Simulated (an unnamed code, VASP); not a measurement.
One calculation of ZrS, two programs

Contents of INCAR:

```
ALGO = Normal
EDIFF = 1E-6
ENCUT = 520
GGA = PS
ISIF = 2
ISMEAR = 0
LASPH = True
LCHARG = False
LREAL = False
LWAVE = False
NBANDS = 26
NELM = 80
PREC = Accurate
SIGMA = 0.1
```

The input KPOINTS:

```
k-points
0
Gamma
  14 14 10
```

Contents of POSCAR:

```
ZrS
1.0
    2.5830753502      2.5830753502      0.0000000000
   -2.5830753502      2.5830753502      0.0000000000
    0.0000000000      0.0000000000      5.3211352215
Zr S
2 2
Direct
    0.0000000000      0.0000000000      0.0000000000
    0.5000000000      0.5000000000      0.5000000000
    0.5000000000      0.5000000000      0.0000000000
    0.0000000000      0.0000000000      0.5000000000
```

Input for the unnamed code:

```yaml
crystal:
  lattice:
    - [2.5830753502, 2.5830753502, 0.0]
    - [-2.5830753502, 2.5830753502, 0.0]
    - [0.0, 0.0, 5.3211352215]
  atoms:
    - { symbol: Zr, position: [0.0, 0.0, 0.0] }
    - { symbol: Zr, position: [0.5, 0.5, 0.5] }
    - { symbol: S, position: [0.5, 0.5, 0.0] }
    - { symbol: S, position: [0.0, 0.0, 0.5] }
basis:
  ecutwfc: 420
kpoints:
  mp_grid: { grid: [14, 14, 10] }
hamiltonian:
  xc: pbesol
scf:
  occupations: { method: gaussian, width: 0.1 }
output:
  forces: true
  stress: true
  eigenvalues: true
```

Change from the starting cell: strain along c alone, the other axes held, atoms relaxed: +3.0 %.

Alike in both runs: task single point; functional PBEsol; k mesh 14 × 14 × 10; occupations gaussian, width 0.1 eV; no spin polarisation.

```csv
,VASP,unnamed code
version,VASP 6.6.1,unnamed code
potentials or method,"VASP PAW PBE potentials, release 64 (Zr_sv, S), cutoff 520 eV","scalar-relativistic, plane waves, PAW"
valence electrons in the cell,36,36
```

|  | VASP | unnamed code | unnamed code less VASP |
| --- | --- | --- | --- |
| gap on the k mesh at the Fermi level (eV) | none | none | - |
| pressure (GPa) | -3.6 | -3.8 | -0.20 |
| traceless stress, the component that is largest in VASP (GPa) | -4.66 | -4.62 | +0.038 |

VASP's potentials were made for PBE, not for PBEsol. A gap of «none» marks a metal or a gap that the smearing closes. With one functional, cell and mesh, what is left measures potentials, basis and numerics.

Time and hardware:

- unnamed code: 19 s of wall time on 1 thread of an Arm Neoverse V2, started by `dft run input.yaml --threads 1 --pin off --max-ram 2560MiB --backend cpu --events-out ev --progress --plain --runs-dir out`.

Each run was timed once on a host shared with other jobs, which can slow it. A time includes anything else that the run computed. The unnamed code was a development build. These times show the scale of the cost.
